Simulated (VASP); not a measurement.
# Zn (P6_3/mmc) in VASP: elastic constants with LDA

Aim: the elastic constants of Zn with LDA.

Everything below comes from runs of VASP 6.6.1. Logs are shortened: lines on timing, memory, paths and dates and some standing lists are left out, and cuts for length are marked.

### 1 The cell of the first run

The structure is hexagonal, space group P6_3/mmc (No. 194). Conventional cell: a = 2.548 Å, b = 2.548 Å, c = 4.406 Å, α = 90.00°, β = 90.00°, γ = 120.00°. Zn (site symmetry -6m2) has 12 Zn at 2.55 to 2.65 Å within 3.4 Å.

### 2 Elastic constants, LDA

Input file INCAR:

```
SYSTEM = Zn
PREC = Accurate
ENCUT = 600
EDIFF = 1E-8
ISMEAR = -1
SIGMA = 0.05
LREAL = .FALSE.
LASPH = .TRUE.
NELM = 100
ALGO = Normal
ISIF = 3
LWAVE = .FALSE.
LCHARG = .FALSE.
NBANDS = 19
IBRION = 6
NFREE = 2
POTIM = 0.015
NSW = 1
```

Input file KPOINTS:

```
Automatic mesh
0
G
  20 20 10
  0 0 0
```

Input file POSCAR:

```
Zn
1.0
    2.5479559743      0.0000000000      0.0000000000
   -1.2739779872      2.2065946015      0.0000000000
    0.0000000000      0.0000000000      4.4058657232
Zn
2
Direct
    0.3333333333      0.6666666667      0.2500000000
    0.6666666667      0.3333333333      0.7500000000
```

Potentials or basis: VASP PAW LDA potentials, release 64 (Zn).

Started as:

```bash
> cat potpaw_LDA.64/Zn/POTCAR > POTCAR
> mpirun -np 1 vasp_std > vasp.out
```

OUTCAR:

```text
SYSTEM = Zn
   PREC = Accurate
   ENCUT = 600
   EDIFF = 1E-8
   ISMEAR = -1
   LREAL = .FALSE.
   LASPH = .TRUE.
   NELM = 100
   ISIF = 3
   IBRION = 6
   NFREE = 2
   POTIM = 0.015
   NSW = 1

 ion  position               nearest neighbor table
   1  0.333  0.667  0.250-   2 2.65   2 2.65   2 2.65   2 2.65   2 2.65   2 2.65
   2  0.667  0.333  0.750-   1 2.65   1 2.65   1 2.65   1 2.65   1 2.65   1 2.65

  LATTYP: Found a hexagonal cell.
 ALAT       =     2.5479559743
 C/A-ratio  =     1.7291765508

  Lattice vectors:

 A1 = (   2.5479559743,   0.0000000000,   0.0000000000)
 A2 = (  -1.2739779872,   2.2065946015,   0.0000000000)
 A3 = (   0.0000000000,   0.0000000000,   4.4058657232)

Analysis of symmetry for initial positions (statically):
=====================================================================
 Subroutine PRICEL returns:
 Original cell was already a primitive cell.

 Routine SETGRP: Setting up the symmetry group for a
 hexagonal supercell.

 Subroutine GETGRP returns: Found 24 space group operations
 (whereof 12 operations were pure point group operations)
 out of a pool of 24 trial point group operations.

The static configuration has the point symmetry D_3d.
 The point group associated with its full space group is D_6h.

Analysis of symmetry for dynamics (positions and initial velocities):
=====================================================================
 Subroutine PRICEL returns:
 Original cell was already a primitive cell.

 Routine SETGRP: Setting up the symmetry group for a
 hexagonal supercell.

 Subroutine GETGRP returns: Found 24 space group operations
 (whereof 12 operations were pure point group operations)
 out of a pool of 24 trial point group operations.

The dynamic configuration has the point symmetry D_3d.
 The point group associated with its full space group is D_6h.

 Subroutine INISYM returns: Found 24 space group operations
 (whereof 12 operations are pure point group operations),
 and found     1 'primitive' translations

----------------------------------------------------------------------------------------

                                     Primitive cell

  volume of cell :      24.7711

  direct lattice vectors                    reciprocal lattice vectors
     2.547955974  0.000000000  0.000000000     0.392471460  0.226593503  0.000000000
    -1.273977987  2.206594601  0.000000000     0.000000000  0.453187006  0.000000000
     0.000000000  0.000000000  4.405865723     0.000000000  0.000000000  0.226970149

  length of vectors
     2.547955974  2.547955974  4.405865723     0.453187006  0.453187006  0.226970149

  position of ions in fractional coordinates (direct lattice)
     0.333333333  0.666666667  0.250000000
     0.666666667  0.333333333  0.750000000

  ion indices of the primitive-cell ions
   primitive index   ion index
                 1           1
                 2           2

----------------------------------------------------------------------------------------

 KPOINTS: Automatic mesh

Automatic generation of k-mesh.
 Grid dimensions read from file:
 generate k-points for:   20   20   10

 Generating k-lattice:

  Cartesian coordinates                     Fractional coordinates (reciprocal lattice)
[... 99 lines left out ...]

 number of electron      23.9999976 magnetization

 Free energy of the ion-electron system (eV)
  ---------------------------------------------------
  ext. energy  EPLUGINS =         0.00000000
  ---------------------------------------------------
  free energy    TOTEN  =        -3.68329541 eV

  energy without entropy =       -3.68117886  energy(sigma->0) =       -3.68223713

------------------------ aborting loop because EDIFF is reached ----------------------------------------

  FORCE on cell =-STRESS in cart. coord.  units (eV):
  Direction    XX          YY          ZZ          XY          YZ          ZX
  --------------------------------------------------------------------------------------
  -------------------------------------------------------------------------------------
  Total        1.7027583      1.7027583      1.6626472     -0.0000000     -0.0000000     -0.0000000
  in kB      110.1331021    110.1331021    107.5387438     -0.0000000     -0.0000000     -0.0000000
  external PRESSURE =     109.2683160 kB  Pullay stress =       0.0000000 kB
[... 89 lines left out ...]
  FREE ENERGIE OF THE ION-ELECTRON SYSTEM (eV)
  ---------------------------------------------------
  free  energy   TOTEN  =        -3.6520562599 eV

  energy  without entropy=       -3.6497604479  energy(sigma->0) =       -3.65090835

[... ionic steps 4 to 14 ...]

--------------------------------------- Ionic step       15  -------------------------------------------

 number of electron      23.9999983 magnetization

------------------------ aborting loop because EDIFF is reached ----------------------------------------
[... 67 lines left out ...]
--------------------------------------- Ionic step       17  -------------------------------------------

 number of electron      23.9999981 magnetization

 Free energy of the ion-electron system (eV)
  ---------------------------------------------------
  ext. energy  EPLUGINS =         0.00000000
  ---------------------------------------------------
  free energy    TOTEN  =        -3.68261892 eV

  energy without entropy =       -3.68050192  energy(sigma->0) =       -3.68156042

 E-fermi :   4.6560     XC(G=0): -13.0327

 val. band max:        4.6254025160   @ k =  -0.1500   0.4500   0.1000
 cond. band min:       4.6576574406   @ k =   0.3000   0.0500   0.0000
 fundamental gap:      0.0322549247
 Fermi energy:         4.6559775175

 k-point     1 :       0.0000    0.0000    0.0000
  band No.  band energies     occupation
      1      -7.6392      2.00000
      2      -5.0743      2.00000
      3      -4.0159      2.00000
      4      -3.8263      2.00000
      5      -3.8263      2.00000
      6      -3.7227      2.00000
[... 505 lines left out ...]
      6      -3.7673      2.00000
[... 11 lines left out ...]
     18      21.3599      0.00000
     19      21.6655      0.00000

 [... further k-points ...]
[... 5 lines left out ...]
  --------------------------------------------------------------------------------------
  -------------------------------------------------------------------------------------
  Total        1.6960191      1.6960191      1.6573871     -0.0000000      0.0000000      0.0000000
  in kB      109.6972122    109.6972122    107.1985219     -0.0000000      0.0000000      0.0000000
  external PRESSURE =     108.8643154 kB  Pullay stress =       0.0000000 kB
[... 17 lines left out ...]
  FREE ENERGIE OF THE ION-ELECTRON SYSTEM (eV)
  ---------------------------------------------------
  free  energy   TOTEN  =        -3.6826189191 eV

  energy  without entropy=       -3.6805019205  energy(sigma->0) =       -3.68156042

 INTERNAL STRAIN TENSORS FROM STRAINED CELLS
 ============================================

 INTERNAL STRAIN TENSOR FOR ION    1 for displacements in x,y,z  (eV/Angst):
          X           Y           Z          XY          YZ          ZX
  --------------------------------------------------------------------------------
  x     0.00000    -0.00000    -0.00000    -0.08546     0.00000     0.00000
  y    -0.07909     0.04454     0.00000     0.00001    -0.00005    -0.00012
  z     0.00000    -0.00000     0.00000    -0.00000     0.00528    -0.00000

 INTERNAL STRAIN TENSORS FROM DISPLACED ATOMS
 ============================================

 INTERNAL STRAIN TENSOR FOR ION    1 for displacements in x,y,z  (eV/Angst):
          X           Y           Z          XY          YZ          ZX
  --------------------------------------------------------------------------------
  x     0.00000    -0.00000    -0.00000    -0.08114     0.00000     0.00000
  y    -0.08114     0.08114    -0.00000    -0.00000     0.00000     0.00000
  z    -0.00000    -0.00000    -0.00000    -0.00000     0.00000    -0.00000

 INTERNAL STRAIN TENSOR FOR ION    2 for displacements in x,y,z  (eV/Angst):
          X           Y           Z          XY          YZ          ZX
  --------------------------------------------------------------------------------
  x    -0.00000     0.00000     0.00000     0.08114     0.00000     0.00000
  y     0.08114    -0.08114     0.00000     0.00000     0.00000     0.00000
  z     0.00000     0.00000     0.00000     0.00000     0.00000     0.00000

 Eigenvectors and eigenvalues of the dynamical matrix
 ----------------------------------------------------

   1 f  =    6.721970 THz    42.235382 2PiTHz  224.220776 cm-1    27.799821 meV
             X         Y         Z           dx          dy          dz
     -0.000000  1.471063  1.101466    -0.000000   -0.000000    0.707107
      1.273978  0.735532  3.304399     0.000000   -0.000000   -0.707107
[... 21 lines left out ...]
   6 f/i=    0.000000 THz     0.000000 2PiTHz    0.000002 cm-1     0.000000 meV
             X         Y         Z           dx          dy          dz
     -0.000000  1.471063  1.101466    -0.000000   -0.062669   -0.704324
      1.273978  0.735532  3.304399    -0.000000   -0.062669   -0.704324

--------------------------------------------------------------------------------------------------------

 ELASTIC MODULI CONTR FROM IONIC RELAXATION (kBar)
 Direction    XX          YY          ZZ          XY          YZ          ZX
 --------------------------------------------------------------------------------
 XX          -0.3267      0.3267     -0.0000      0.0000      0.0000     -0.0000
 YY           0.3267     -0.3267      0.0000      0.0000      0.0000      0.0000
 ZZ          -0.0000      0.0000     -0.0000     -0.0000      0.0000     -0.0000
 XY           0.0000      0.0000     -0.0000     -0.3267      0.0000     -0.0000
 YZ           0.0000      0.0000      0.0000      0.0000      0.0000      0.0000
 ZX          -0.0000      0.0000     -0.0000     -0.0000      0.0000     -0.0000
 --------------------------------------------------------------------------------

 TOTAL ELASTIC MODULI (kBar)
 Direction    XX          YY          ZZ          XY          YZ          ZX
 --------------------------------------------------------------------------------
 XX        3080.5411    750.5492    905.6226     -0.0000      0.0000     -0.0000
 YY         750.5492   3080.5411    905.6226     -0.0000     -0.0000      0.0000
 ZZ         905.6226    905.6226   2046.2408     -0.0000      0.0000     -0.0000
 XY          -0.0000     -0.0000     -0.0000   1164.9960     -0.0000     -0.0000
 YZ           0.0000     -0.0000      0.0000     -0.0000    678.4294     -0.0000
 ZX          -0.0000      0.0000     -0.0000     -0.0000     -0.0000    678.4294
 --------------------------------------------------------------------------------
```

Run time: 65 min. Hardware: 1 thread of Oxide Virtual Turin-like, shared host; peak memory 0.98 GiB.

Results:

```
Voigt bulk modulus            : 159 GPa
Highest phonon frequency at Γ : 224 cm⁻¹
```

Phonon frequencies in cm⁻¹ (negative: imaginary):
```csv
q point,frequencies
"(0.000, 0.000, 0.000)",0 0 0 104 104 224
```

Elastic tensor in Voigt notation (GPa, in the Cartesian axes of the cell as first typed):
```
319  86 101   0   0   0
 86 319 101   0   0   0
101 101 216   0   0   0
  0   0   0  68   0   0
  0   0   0   0  68   0
  0   0   0   0   0 116
```

Clamped-ion elastic tensor (GPa):
```
319  86 101   0   0   0
 86 319 101   0   0   0
101 101 216   0   0   0
  0   0   0  68   0   0
  0   0   0   0  68   0
  0   0   0   0   0 117
```

Note on the elastic constants: the cell is under a pressure of 10.9 GPa, the mean of the first three numbers on OUTCAR's first "in kB" line. By the convention of its IBRION = 6 tables, VASP leaves the pressure out of the nine constants of the upper-left block (C11, C12, …, C33). The slopes of stress against strain, which give the moduli and decide stability, include it. So 10.9 GPa was added to those nine, and the others, such as C44, are unchanged. That makes C11 319 GPa in place of 308, and the Voigt bulk modulus 159 GPa in place of 148. The table in the OUTCAR excerpt is as VASP printed it.

Caveat: the cell is under stress, which shifts elastic constants.
